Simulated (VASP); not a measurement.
Write the native input for VASP 6.6.1 that does the following.

| Quantity | Value |
| --- | --- |
| Task | single point |
| Functional | PBE |
| Potentials or basis | VASP PAW PBE potentials, release 64 (Zn, Ge_d, La) |
| Cutoff | 520 eV |
| k mesh | 2 × 2 × 2 |
| Occupations | methfessel-paxton, width 0.15 eV |
| Spin | no spin polarisation |
| Dipole correction | no |
| Further INCAR settings | LREAL = Auto; ALGO = Normal; EDIFF = 1e-06; NBANDS = 146 |

The structure of LaZn4Ge2 (a cell with a defect) lies in POSCAR:

```
LaZn4Ge2
1.0
    7.7724195400      0.0000008900      0.0000000000
   -3.8862090000      6.7311132200      0.0000000000
    0.0000000000      0.0000000000      8.3676900000
Zn Ge La
12 6 3
Direct
    0.1899531426      0.0003343921     -0.0039147005
    0.8094006932      0.8105986486     -0.0039180467
    0.0001454223      0.1911184611     -0.0039138639
    0.7433930280      0.0106488089      0.2494174617
    0.2658868600      0.2569244799      0.2494077816
   -0.0099929320      0.7345365985      0.2494153106
    0.2000091664      0.0141384967      0.5041561052
    0.8131761499      0.8005275057      0.5041682950
   -0.0136199654      0.1873349877      0.5041618416
    0.7080499565      0.0051207532      0.7477644368
    0.2961265109      0.2924496546      0.7477456741
   -0.0046507389      0.7043634313      0.7477461522
    0.3664837910     -0.0222366377      0.2541357292
    0.6103179537      0.6342225004      0.2541399120
    0.0226728991      0.3901975638      0.2541488750
    0.3781851771      0.0065351246      0.7511867672
    0.6273822899      0.6222993589      0.7511870062
   -0.0060613303      0.3731103494      0.7511791187
    0.3331475309      0.6673157257     -0.0052216323
    0.6664508679      0.3341155220      0.0673663819
    0.3331560424      0.6673160229      0.5084770110
```

The input as run:

INCAR

```
SYSTEM = LaZn4Ge2
ALGO = Normal
EDIFF = 1E-6
ENCUT = 520
GGA = PE
ISIF = 2
ISMEAR = 1
LASPH = .TRUE.
LCHARG = .FALSE.
LREAL = Auto
LUSENCCL = .FALSE.
LWAVE = .FALSE.
NBANDS = 146
NELM = 100
PREC = Accurate
SIGMA = 0.15
```

KPOINTS

```
k-points
0
G
  2 2 2
  0 0 0
```

Potentials or basis: VASP PAW PBE potentials, release 64 (Zn, Ge_d, La).

Command:

```bash
$ cat potpaw_PBE.64/Zn/POTCAR potpaw_PBE.64/Ge_d/POTCAR potpaw_PBE.64/La/POTCAR > POTCAR
$ mpirun -np 1 vasp_std > vasp.out
```

Results of the run:

```yaml
Pressure: -0.6 GPa
Largest_force: 1.398 eV/Å
Band_gap_on_the_k_mesh: zero (an odd number of electrons rules out a gap without spin polarisation)
```

Caveat: the k points lie up to 0.47 Å⁻¹ apart, too coarse for converged energies and pressures of a metal; spin-orbit coupling is left out, which moves the levels of the heavy elements.

It took 2.5 min on 1 × NVIDIA H100 80GB with 1 thread of AMD EPYC 7R13 Processor (Zen 3), on a shared host, peak memory 1.6 GiB.
